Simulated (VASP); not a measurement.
Input of a VASP 6.6.1 run:

The input INCAR:

```
PREC = Accurate
ENCUT = 500
EDIFF = 1E-6
ISMEAR = 0
SIGMA = 0.1
LREAL = False
LASPH = True
NELM = 120
ALGO = Normal
ISIF = 2
LWAVE = False
LCHARG = False
GGA = PE
NBANDS = 17
GGA_COMPAT = False
```

File KPOINTS:

```
Automatic mesh
0
Gamma
  4 4 4
```

File POSCAR:

```
TlCl
1.0
    4.0503748171      0.0000000000      0.0000000000
    0.0000000000      4.0503748171      0.0000000000
    0.0000000000      0.0000000000      4.0503748171
Tl Cl
1 1
Direct
    0.0000000000      0.0000000000      0.0000000000
    0.5000000000      0.5000000000      0.5000000000
```

Potentials or basis: VASP PAW PBE potentials, release 64 (Tl_d, Cl).

Command:

```console
$ cat potpaw_PBE.64/Tl_d/POTCAR potpaw_PBE.64/Cl/POTCAR > POTCAR
$ mpirun -np 1 vasp_std > vasp.out
```

Question: What does it give for the pressure?

Answer: -1.9 GPa.

Question: Predict the band gap on the k mesh.

Answer: 2.42 eV.

Caveat: the cell differs from its parent crystal (I replaced by Cl, lengths x 0.922, strained); spin-orbit coupling is left out, which moves the levels of the heavy elements. A k mesh can miss the band edges.

The PBE single point behind this (2 atoms in its input) took 15 s (wall time) on one MPI rank of Intel Xeon 8259CL. The host was shared with other jobs.
